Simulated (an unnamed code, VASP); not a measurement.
**One calculation of KBr, two programs**

INCAR

```
PREC = Accurate
ENCUT = 520
EDIFF = 1E-6
ISMEAR = 0
SIGMA = 0.05
LREAL = F
LASPH = T
NELM = 60
ALGO = Normal
ISIF = 2
LWAVE = F
LCHARG = T
GGA = CA
LELF = T
LVHAR = T
NBANDS = 24
```

KPOINTS

```
regular mesh
0
Gamma
  6 6 4
```

POSCAR

```
KBr
1.0
    3.7342618780      0.0000000000      0.0000000000
    0.0000000000      3.7342618780      0.0000000000
    0.0000000000      0.0000000000      7.4685237561
K Br
2 2
Direct
    0.0000000000      0.0000000000      0.0000000000
    0.0000000000      0.0000000000      0.5000000000
    0.5000000000      0.5000000000      0.2500000000
    0.5000000000      0.5000000000      0.7500000000
```

Input for the unnamed code:

```yaml
crystal:
  lattice:
    - [3.734261878, 0.0, 0.0]
    - [0.0, 3.734261878, 0.0]
    - [0.0, 0.0, 7.4685237561]
  atoms:
    - { symbol: K, position: [0.0, 0.0, 0.0] }
    - { symbol: K, position: [0.0, 0.0, 0.5] }
    - { symbol: Br, position: [0.5, 0.5, 0.25] }
    - { symbol: Br, position: [0.5, 0.5, 0.75] }
basis:
  ecutwfc: 420
kpoints:
  mp_grid: { grid: [6, 6, 4] }
hamiltonian:
  xc: lda
scf:
  occupations: { method: gaussian, width: 0.05 }
output:
  forces: true
  stress: true
  eigenvalues: true
```

Change from the starting cell: mode 4 frozen in at +0.000 Å, equal normal strain along x, y and z -0.0250.

Alike in both runs: task single point; functional LDA; k mesh 6 × 6 × 4; occupations gaussian, width 0.05 eV; no spin polarisation.

|  | VASP | unnamed code |
| --- | --- | --- |
| version | VASP 6.6.1 | unnamed code |
| potentials or method | VASP PAW LDA potentials, release 64 (K_sv, Br) | scalar-relativistic, plane waves, PAW |
| plane-wave cutoff (eV) | 520 | 420 |
| valence electrons in the cell | 32 | 32 |

```csv
,VASP,unnamed code,unnamed code less VASP
gap on the k mesh at the Fermi level (eV),4.36,4.35,-0.012
least direct gap on the mesh (eV),4.71,4.70,-0.013
pressure (GPa),2.3,2.2,-0.16
```

LDA's correlation is that of Perdew and Zunger in VASP and of Perdew and Wang (1992) in the unnamed code.

Run times:

- unnamed code: 3.2 s of wall time on 1 thread of an Arm Neoverse V1, started by `dft run input.yaml --threads 1 --pin off --max-ram 2048MiB --backend cpu --events-out ev --progress --plain --runs-dir out`.

Each run was timed once on a host shared with other jobs, which can slow it. A time includes anything else that the run computed. The unnamed code was a development build. These times show the scale of the cost.
